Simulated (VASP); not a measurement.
**SnO2: single point with r2SCAN**

The system is SnO2, a slab with vacuum.

```
CELL_PARAMETERS angstrom
3.06210 0.00000 0.00000
-1.53105 2.65186 0.00000
0.00000 0.00000 28.88642
ATOMIC_POSITIONS crystal
Sn 0.33333 0.66667 0.31157
O 0.66667 0.33333 0.35337
O 0.66667 0.33333 0.26976
```

| Quantity | Value |
| --- | --- |
| Program | VASP 6.6.1 |
| Task | single point |
| Functional | r2SCAN |
| Potentials or basis | VASP PAW PBE potentials, release 64 (Sn_d, O) |
| Cutoff | 520 eV |
| k mesh | 12 × 12 × 1 |
| Occupations | gaussian, width 0.01 eV |
| Spin | no spin polarisation |
| Dipole correction | yes |
| Further INCAR settings | ALGO = Normal; EDIFF = 1e-06; NBANDS = 20 |

```
Largest force          : 0.113 eV/Å
Band gap on the k mesh : 1.02 eV, indirect (least direct gap 1.75 eV)
```

Forces in eV/Å, atoms in the order of the input:
```
Sn   0.000  0.000  0.000
O    0.000  0.000  0.113
O    0.000  0.000 -0.113
```

Levels at points of the mesh, in eV from the valence-band top:
```
           k point  band 11  band 12  band 13  band 14  band 15  band 16
(0.00, 0.00, 0.00)    -0.89    -0.89    -0.73     1.02     6.65     8.83
(0.50, 0.00, 0.00)    -2.89    -1.06    -0.07     4.59     5.16    10.49
```

It took 3.5 min on 1 thread of Intel(R) Xeon(R) 6975P-C (Granite Rapids) (shared host), peak memory 0.41 GiB.

Caveat: the PAW data sets were made with another functional, which shifts forces and pressure a little; spin-orbit coupling is left out, which moves the levels of the heavy elements.
